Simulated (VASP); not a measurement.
# Al14SiO24 (a cell with a defect) in VASP: further runs

The runs below take Al14SiO24 (a cell with a defect) through single point, with PBE, LDA.

All numbers are computed with VASP 6.6.1; they aren't measurements. Logs are shortened: lines on timing, memory, paths and dates and some standing lists are left out, and cuts for length are marked.

### 1 The cell of the first run

The cell holds a defect, 39 atoms: a = 5.181 Å, b = 10.361 Å, c = 10.361 Å, α = 55.29°, β = 55.29°, γ = 55.29°.

### 2 Single point, PBE

INCAR reads:

```
SYSTEM = Al14SiO24
PREC = Accurate
ENCUT = 520
EDIFF = 1E-6
ISMEAR = -1
SIGMA = 0.01
LREAL = Auto
LASPH = .TRUE.
NELM = 120
ALGO = Normal
ISIF = 2
LWAVE = .FALSE.
LCHARG = .FALSE.
GGA = PE
NBANDS = 120
NELECT = 192.0
GGA_COMPAT = .FALSE.
```

KPOINTS reads:

```
Automatic mesh
0
Gamma
  1 1 1
  0.25 0.25 0.25
```

POSCAR reads:

```
Al14SiO24
1.0
    2.4039417600      1.3879164200      4.3742070900
   -4.8078835200      2.7758328500      8.7484141800
    0.0000000000     -5.5516656900      8.7484141800
Si Al O
1 14 24
Direct
    0.6540020432      0.3306105100      0.3376375296
    0.1485921064      0.0767054294      0.0716264086
    0.3522544962      0.1736563064      0.1740136624
    0.6472396105      0.3277773519      0.8188883981
    0.8430227781      0.4296889998      0.9279649181
    0.1466618206      0.0947998164      0.5601682391
    0.3594399238      0.1759280647      0.6713234697
    0.6507366811      0.8183973397      0.3261403776
    0.8498786703      0.9245048904      0.4282962518
    0.1168694417      0.5629650386      0.1010350579
    0.3366445913      0.6788513028      0.1752643904
    0.6509811741      0.8244579581      0.8230756676
    0.8630157193      0.9236558059      0.9222411978
    0.1904122408      0.5637688446      0.5662240001
    0.3553226653      0.6720000557      0.6820506138
    0.4452471108      0.0281587777      0.3730332394
    0.9383287096      0.1280369142      0.2807405890
    0.0430165757      0.3669026787      0.2158784385
    0.7496726357      0.2206693134      0.0269946171
    0.3075213439      0.2679500024      0.4653434637
    0.5568662106      0.4605587738      0.1371202759
    0.4462748923      0.0303303625      0.8725839303
    0.9459507253      0.1285319099      0.7725070062
    0.0561095527      0.3751626031      0.7224376018
    0.7534042722      0.2154033033      0.5247649784
    0.2496879652      0.2759992668      0.9696882267
    0.5258729943      0.4795380424      0.6415772155
    0.4314703324      0.5249433643      0.3686397756
    0.9449375097      0.6433335432      0.2615722469
    0.0589605260      0.8804282910      0.2210098955
    0.7445345013      0.7228258682      0.0298626500
    0.2508709361      0.7780960383      0.4707344752
    0.5570055332      0.9748634388      0.1221579470
    0.4340734307      0.5284656411      0.8880644484
    0.9310842412      0.6270146265      0.7856436515
    0.0588063232      0.8771670442      0.7200607135
    0.7577291110      0.7205914283      0.5279350733
    0.2561365021      0.7845708445      0.9667205988
    0.5590486509      0.9658140382      0.6275295256
```

Potentials or basis: VASP PAW PBE potentials, release 64 (Si, Al, O).

On the command line:

```bash
$ cat potpaw_PBE.64/Si/POTCAR potpaw_PBE.64/Al/POTCAR potpaw_PBE.64/O/POTCAR > POTCAR
$ mpirun -np 1 vasp_std > vasp.out
```

OUTCAR:

```text
SYSTEM = Al14SiO24
   PREC = Accurate
   ENCUT = 520
   EDIFF = 1E-6
   ISMEAR = -1
   LREAL = Auto
   LASPH = .TRUE.
   NELM = 120
   ISIF = 2
   GGA = PE
   NELECT = 192.0

 ion  position               nearest neighbor table
   1  0.654  0.331  0.338-  20 1.74  28 1.78  18 1.80  25 1.80  21 1.90  17 1.96   7 2.71  11 2.83
                             3 2.84
   2  0.149  0.077  0.072-  30 1.85  19 1.87  22 1.88  26 1.94  33 1.99  17 2.03   3 2.63   5 2.83
                             9 2.86  13 2.86   3 3.27  11 3.27   7 3.27
   3  0.352  0.174  0.174-  18 1.82  16 1.88  19 1.88  33 1.94  17 1.98  26 1.99   2 2.63   1 2.84
                             4 2.85   8 2.85   6 3.20  10 3.21   2 3.27
   4  0.647  0.328  0.819-  27 1.77  23 1.88  26 1.90  24 1.99  19 2.02  34 2.06   5 2.70  15 2.75
                             3 2.85   7 2.85   5 3.28  13 3.29
   5  0.843  0.430  0.928-  35 1.85  21 1.89  26 1.90  34 1.94  24 2.01  19 2.02   4 2.70   2 2.83
                            14 2.91  10 2.91  12 3.23   4 3.28
   6  0.147  0.095  0.560-  25 1.81  16 1.88  20 1.91  23 1.97  36 2.02  39 2.05   7 2.62   9 2.83
                            13 2.91   3 3.20   7 3.24
   7  0.359  0.176  0.671-  25 1.83  22 1.88  20 1.89  24 1.90  23 2.00  39 2.01   6 2.62   1 2.71
                            12 2.82   4 2.85  14 3.19   6 3.24   2 3.27
   8  0.651  0.818  0.326-  29 1.77  32 1.86  33 1.92  37 1.99  16 2.02  30 2.05   9 2.69  11 2.75
                            15 2.84   3 2.85   9 3.27  13 3.29
   9  0.850  0.925  0.428-  39 1.86  32 1.87  17 1.90  37 1.96  30 1.97  16 1.99   8 2.69   6 2.83
                             2 2.86  14 2.90  12 3.23   8 3.27
  10  0.117  0.563  0.101-  29 1.82  18 1.82  31 1.90  34 1.95  21 2.06  38 2.20  11 2.63  13 2.90
                             5 2.91   3 3.21  11 3.22
  11  0.337  0.679  0.175-  28 1.84  29 1.86  30 1.89  31 1.91  38 1.96  21 2.03  10 2.63   8 2.75
                            12 2.83   1 2.83  10 3.22  14 3.23   2 3.27
  12  0.651  0.824  0.823-  35 1.82  38 1.83  39 1.84  31 1.99  36 2.00  22 2.00  13 2.66   7 2.82
                            15 2.82  11 2.83  13 3.23   5 3.23   9 3.23
  13  0.863  0.924  0.922-  38 1.85  23 1.90  33 1.91  36 1.96  31 2.00  22 2.01  12 2.66   2 2.86
                            10 2.90   6 2.91  12 3.23   8 3.29   4 3.29
  14  0.190  0.564  0.566-  28 1.83  27 1.85  24 1.89  32 1.99  37 1.99  35 2.15  15 2.69   9 2.90
                             5 2.91   7 3.19  11 3.23
  15  0.355  0.672  0.682-  27 1.86  36 1.89  34 1.90  37 1.91  35 2.03  32 2.06  14 2.69   4 2.75
                            12 2.82   8 2.84
  16  0.445  0.028  0.373-   3 1.88   6 1.88   9 1.99   8 2.02
  17  0.938  0.128  0.281-   9 1.90   1 1.96   3 1.98   2 2.03
  18  0.043  0.367  0.216-   1 1.80  10 1.82   3 1.82
  19  0.750  0.221  0.027-   2 1.87   3 1.88   4 2.02   5 2.02
  20  0.308  0.268  0.465-   1 1.74   7 1.89   6 1.91
  21  0.557  0.461  0.137-   5 1.89   1 1.90  11 2.03  10 2.06
  22  0.446  0.030  0.873-   2 1.88   7 1.88  12 2.00  13 2.01
  23  0.946  0.129  0.773-   4 1.88  13 1.90   6 1.97   7 2.00
  24  0.056  0.375  0.722-  14 1.89   7 1.90   4 1.99   5 2.01
  25  0.753  0.215  0.525-   1 1.80   6 1.81   7 1.83
  26  0.250  0.276  0.970-   5 1.90   4 1.90   2 1.94   3 1.99
  27  0.526  0.480  0.642-   4 1.77  14 1.85  15 1.86
[... 219 lines left out ...]
   IMIX   =      4    mixing-type and parameters
     AMIX     =   0.40;   BMIX     =  1.00
     AMIX_MAG =   1.60;   BMIX_MAG =  1.00
  volume/ion in A,a.u.               =       8.98        60.61
  Fermi-wavevector in a.u.,A,eV,Ry     =   1.339808  2.531870 24.423628  1.795086
  Thomas-Fermi vector in A             =   2.468171
   LORBIT       =      0    0 simple, 1 ext, 2 COOP (PROOUT), +10 PAW based schemes
   GGA     = PE    functional components
   LHFCALC =     F    Hartree Fock is set to
   AEXX    =    0.0000 exact exchange contribution
   IVDW    =     0    specifies the selected vdW correction
   LEPSILON=     F    determine dielectric tensor
   LRPA    =     F    only Hartree local field effects (RPA)
 non-spin polarized calculation
  energy-cutoff  :      520.00
  volume of cell :      350.27
 maximum number of plane-waves:      9444
 NGX is ok and might be reduce to    40
   NGX = 19   NGY = 39   NGZ = 39

 number of electron     192.0000002 magnetization

 Free energy of the ion-electron system (eV)
  ---------------------------------------------------
  ext. energy  EPLUGINS =         0.00000000
  ---------------------------------------------------
  free energy    TOTEN  =      -275.09948810 eV

  energy without entropy =     -275.09948810  energy(sigma->0) =     -275.09948810

 E-fermi :   6.3562     XC(G=0): -11.4271

 val. band max:        6.0387719212   @ k =   0.2500   0.2500   0.2500
 cond. band min:      11.8847968430   @ k =   0.2500   0.2500   0.2500
 fundamental gap:      5.8460249218
 Fermi energy:         6.3562111764

 k-point     1 :       0.2500    0.2500    0.2500
  band No.  band energies     occupation
      1     -13.6467      2.00000
      2     -12.7888      2.00000
      3     -12.6112      2.00000
      4     -12.5913      2.00000
      5     -12.4770      2.00000
      6     -12.4451      2.00000
[... 100 lines left out ...]
    107      15.0837      0.00000
    108      15.2087      0.00000
 [bands above 108 left out]

------------------------ aborting loop because EDIFF is reached ----------------------------------------

  FORCE on cell =-STRESS in cart. coord.  units (eV):
  Direction    XX          YY          ZZ          XY          YZ          ZX
  --------------------------------------------------------------------------------------
  -------------------------------------------------------------------------------------
  Total       19.6450051     16.7328622     25.5471370      0.1022578      0.0159211     -0.3898987
  in kB       89.8596846     76.5390343    116.8570670      0.4677450      0.0728260     -1.7834650
  external PRESSURE =      94.4185953 kB  Pullay stress =       0.0000000 kB

 VOLUME and BASIS-vectors are now :
 -----------------------------------------------------------------------------
  energy-cutoff  :      520.00
  volume of cell :      350.27
      direct lattice vectors                 reciprocal lattice vectors
     2.403941760  1.387916420  4.374207090     0.207991728  0.120084080  0.076204287
    -4.807883520  2.775832850  8.748414180    -0.103995864  0.060042040  0.038102144
     0.000000000 -5.551665690  8.748414180    -0.000000000 -0.120084080  0.038102144

 POSITION                                       TOTAL-FORCE (eV/Angst)
 -----------------------------------------------------------------------------------
     -0.01735     -0.04903      8.70685        -0.004165      0.019991      0.005787
     -0.01158      0.02151      1.94764        -0.000556      0.003427     -0.012318
      0.01188      0.00488      4.58239         0.005242      0.004162      0.016479
     -0.01999     -2.73802     12.86267         0.014109      0.003800     -0.007590
     -0.03932     -2.78896     15.56487         0.006971      0.005176      0.003671
     -0.10322     -2.64316      6.37146        -0.020401      0.003969     -0.002184
[... 31 lines left out ...]
     -3.15639     -2.83358     16.44142         0.001784     -0.002325      0.000206
     -3.29960     -0.02698     16.38462         0.000282      0.001884     -0.000232
 -----------------------------------------------------------------------------------
    total drift:                               -0.006609      0.003202      0.005778

  FREE ENERGIE OF THE ION-ELECTRON SYSTEM (eV)
  ---------------------------------------------------
  free  energy   TOTEN  =      -275.0994880968 eV

  energy  without entropy=     -275.0994880968  energy(sigma->0) =     -275.09948810
```

stdout:

```text
POSCAR found type information on POSCAR SiAlO
 POSCAR found :  3 types and      39 ions
 scaLAPACK will be used
 LDA part: xc-table for (Slater+PW92), standard interpolation
 POSCAR, INCAR and KPOINTS ok, starting setup
 FFT: planning ... GRIDC
 FFT: planning ... GRID_SOFT
 FFT: planning ... GRID
 WAVECAR not read
 entering main loop
 the old and the new charge density differ
 old charge density:   190.00000 new  192.00000
    0.364E+01
```

Run time: 2.2 min. Hardware: 1 thread of Intel Xeon 8481C, shared host; peak memory 0.54 GiB.

What came out:

| Item | Value |
| --- | --- |
| Free energy | -275.0995 eV |
| Largest force | 0.043 eV/Å |

Forces on the atoms (eV/Å):
```
Si  -0.004  0.020  0.006
Al  -0.001  0.003 -0.012
Al   0.005  0.004  0.016
Al   0.014  0.004 -0.008
Al   0.007  0.005  0.004
Al  -0.020  0.004 -0.002
Al  -0.007 -0.017  0.018
Al  -0.003 -0.013 -0.008
Al   0.004 -0.003  0.009
Al   0.004 -0.017 -0.011
Al   0.006  0.000  0.024
Al  -0.003  0.004 -0.007
Al  -0.002 -0.001  0.009
Al   0.013  0.011 -0.010
Al  -0.005  0.009  0.013
O    0.002  0.003 -0.004
O    0.009 -0.001 -0.008
O    0.005  0.021  0.007
O    0.002 -0.003 -0.004
O    0.001 -0.026 -0.034
O    0.000  0.015 -0.008
O   -0.002 -0.001 -0.001
O    0.000 -0.009  0.003
O   -0.001 -0.006  0.004
O    0.026 -0.015  0.003
O    0.000  0.002 -0.001
O   -0.006 -0.007 -0.011
O   -0.031 -0.002  0.008
O   -0.007  0.010 -0.008
O    0.003  0.008  0.002
O   -0.002  0.000 -0.004
O   -0.007  0.004  0.003
O    0.003  0.000  0.001
O   -0.006 -0.006  0.004
O    0.001  0.002  0.001
O   -0.001  0.007  0.003
O    0.003 -0.005  0.005
O    0.002 -0.002  0.000
O    0.000  0.002  0.000
```

Levels at points of the mesh, in eV from the Fermi level:
```csv
k point,band 94,band 95,band 96,band 97,band 98,band 99
"(0.25, 0.25, 0.25)",-0.70,-0.50,-0.32,5.53,7.38,7.93
```

Caveat: the k points lie up to 1.22 Å⁻¹ apart, too coarse for converged energies, forces and pressures; the cell carries a net charge on a neutralising background, which shifts energy and pressure; the cell is charged against a uniform background, so pressure and absolute levels hang on convention.

### 3 Single point, LDA

INCAR reads:

```
PREC = Accurate ; ENCUT = 520
EDIFF = 1E-6 ; ISMEAR = -1
SIGMA = 0.01 ; LREAL = Auto
LASPH = T ; NELM = 120
ALGO = Normal ; ISIF = 2
LWAVE = F ; LCHARG = T
LELF = T ; LVHAR = T
NBANDS = 120 ; NELECT = 192.0
GGA_COMPAT = F
```

KPOINTS is that of step 2.

POSCAR reads:

```
Al14SiO24
1.0
    2.4039417600      1.3879164200      4.3742070900
   -4.8078835200      2.7758328500      8.7484141800
    0.0000000000     -5.5516656900      8.7484141800
Si Al O
1 14 24
Direct
    0.8471620000      0.4127340000      0.4208673600
    0.1458547700      0.0683445900      0.0793998600
    0.3108095100      0.1841485900      0.1876395000
    0.6513052400      0.3221137800      0.8268970400
    0.8504859700      0.4242620100      0.9329859900
    0.1418300600      0.0790623800      0.5754836100
    0.3546030300      0.1902081000      0.6566123200
    0.6582060200      0.8224131500      0.3217196700
    0.8539744400      0.9315290900      0.4235937900
    0.1645641600      0.5751378200      0.0725537600
    0.3843809400      0.6493400000      0.1884537900
    0.6381573100      0.8281571500      0.8277801100
    0.8502256600      0.9273670900      0.9269241400
    0.1488559400      0.5764096800      0.5777379200
    0.3525595300      0.6788038900      0.6746940100
    0.4451182400      0.0279408100      0.3762349200
    0.9753459200      0.1088335400      0.2718453100
    0.0698237900      0.3817373600      0.2264881300
    0.7434526500      0.2224894500      0.0308116200
    0.1938686900      0.2850483900      0.4834219200
    0.5562919100      0.4888624600      0.1080306800
    0.4424195100      0.0303605300      0.8742189000
    0.9422036200      0.1228892600      0.7855748000
    0.0559524000      0.3773664400      0.7232541800
    0.7478131600      0.2256338000      0.5360892400
    0.2503176600      0.2796882900      0.9732933000
    0.5629510800      0.4696278900      0.6233440200
    0.4581521300      0.5344137300      0.3845512200
    0.9443413800      0.6132887900      0.2908484700
    0.0671305600      0.8623349600      0.2229422000
    0.7566559700      0.7205493700      0.0285811500
    0.2515467000      0.7806909800      0.4753922600
    0.5701228400      0.9647951400      0.1243687800
    0.4421706300      0.5294132200      0.8709661300
    0.9442016800      0.6282455000      0.7765277800
    0.0549191600      0.8778214600      0.7210823500
    0.7514747800      0.7233933200      0.5307513600
    0.2450159400      0.7837211200      0.9668397500
    0.5552751500      0.9778484200      0.6228756800
```

Potentials or basis: VASP PAW LDA potentials, release 64 (Si, Al, O).

On the command line:

```bash
$ cat potpaw_LDA.64/Si/POTCAR potpaw_LDA.64/Al/POTCAR potpaw_LDA.64/O/POTCAR > POTCAR
$ mpirun -np 1 vasp_std > vasp.out
```

OUTCAR:

```text
PREC = Accurate
   ENCUT = 520
   EDIFF = 1E-6
   ISMEAR = -1
   LREAL = Auto
   LASPH = T
   NELM = 120
   ISIF = 2
   NELECT = 192.0

 ion  position               nearest neighbor table
   1  0.847  0.413  0.421-  20 1.74  18 1.78  28 1.80  25 1.80  29 1.90  27 1.95   6 2.71  10 2.84
                            14 2.84
   2  0.146  0.068  0.079-  17 1.86  22 1.89  30 1.90  19 1.91  33 2.03  26 2.06   3 2.69   9 2.75
                            13 2.82   5 2.84
   3  0.311  0.184  0.188-  18 1.84  17 1.85  16 1.89  26 1.99  19 1.99  33 2.15   2 2.69   4 2.90
                             8 2.91   6 3.19  10 3.23
   4  0.651  0.322  0.827-  23 1.86  26 1.87  27 1.90  19 1.97  34 1.97  24 1.99   5 2.69   7 2.83
[... 411 lines left out ...]
  external PRESSURE =     -13.7804846 kB  Pullay stress =       0.0000000 kB

 VOLUME and BASIS-vectors are now :
 -----------------------------------------------------------------------------
  energy-cutoff  :      520.00
  volume of cell :      350.27
      direct lattice vectors                 reciprocal lattice vectors
     2.403941760  1.387916420  4.374207090     0.207991728  0.120084080  0.076204287
    -4.807883520  2.775832850  8.748414180    -0.103995864  0.060042040  0.038102144
     0.000000000 -5.551665690  8.748414180    -0.000000000 -0.120084080  0.038102144

 POSITION                                       TOTAL-FORCE (eV/Angst)
 -----------------------------------------------------------------------------------
      0.05215     -0.01504     10.99835         0.025013      0.030880     -0.048631
      0.02203     -0.04865      1.93053        -0.019350     -0.009139      0.042251
     -0.13820     -0.09917      4.61210        -0.044202     -0.019230     -0.020646
      0.01701     -2.79256     12.90097         0.003417     -0.017285      0.029544
      0.00472     -2.82154     15.59397         0.002195     -0.026903      0.003687
     -0.03917     -2.77858      6.34663        -0.000273      0.007189      0.018818
[... 31 lines left out ...]
     -3.17904     -2.85203     16.38638         0.038725     -0.051924     -0.043587
     -3.36653      0.02702     16.43269        -0.088323     -0.022931     -0.010585
 -----------------------------------------------------------------------------------
    total drift:                               -0.008369      0.016389      0.001366

  FREE ENERGIE OF THE ION-ELECTRON SYSTEM (eV)
  ---------------------------------------------------
  free  energy   TOTEN  =      -307.1714190797 eV

  energy  without entropy=     -307.1714190797  energy(sigma->0) =     -307.17141908
```

Wall time 2.5 min (1 thread of Intel Xeon 8481C, shared host); peak memory 0.42 GiB.

Results:

| Item | Value |
| --- | --- |
| Free energy | -307.1714 eV |
| Largest force | 0.361 eV/Å |

Forces in eV/Å, atoms in the order of the input:
```
Si   0.025  0.031 -0.049
Al  -0.019 -0.009  0.042
Al  -0.044 -0.019 -0.021
Al   0.003 -0.017  0.030
Al   0.002 -0.027  0.004
Al   0.000  0.007  0.019
Al  -0.002  0.043 -0.028
Al  -0.005  0.006  0.029
Al  -0.024  0.006  0.003
Al   0.026 -0.008  0.014
Al   0.050 -0.022 -0.012
Al  -0.007  0.001  0.020
Al   0.005  0.000 -0.001
Al   0.003  0.003  0.016
Al  -0.009  0.004 -0.020
O    0.100 -0.023 -0.013
O    0.306  0.119 -0.102
O   -0.022 -0.019  0.163
O   -0.043  0.120 -0.019
O   -0.077 -0.315 -0.158
O   -0.260  0.191 -0.099
O    0.129 -0.022  0.001
O    0.028  0.081 -0.029
O   -0.057 -0.069 -0.002
O   -0.006  0.011  0.195
O    0.048 -0.055  0.001
O   -0.090  0.006 -0.032
O    0.025  0.002  0.180
O    0.018  0.056 -0.056
O   -0.062 -0.091 -0.007
O   -0.049  0.088  0.011
O    0.059 -0.094  0.002
O   -0.061 -0.003 -0.030
O    0.092  0.007 -0.002
O    0.056  0.095 -0.002
O   -0.045 -0.085  0.007
O   -0.042  0.076 -0.001
O    0.039 -0.052 -0.044
O   -0.088 -0.023 -0.011
```

Levels at points of the mesh, in eV from the Fermi level:
```
           k point  band 93  band 94  band 95  band 96  band 97  band 98  band 99  band 100
(0.25, 0.25, 0.25)    -1.01    -0.73    -0.52    -0.34     5.44     7.20     7.72      7.77
```

Caveat: the k points lie up to 1.22 Å⁻¹ apart, too coarse for converged energies, forces and pressures; the cell carries a net charge on a neutralising background, which shifts energy and pressure; the cell is charged against a uniform background, so pressure and absolute levels hang on convention.

[end of part 1 of 2]
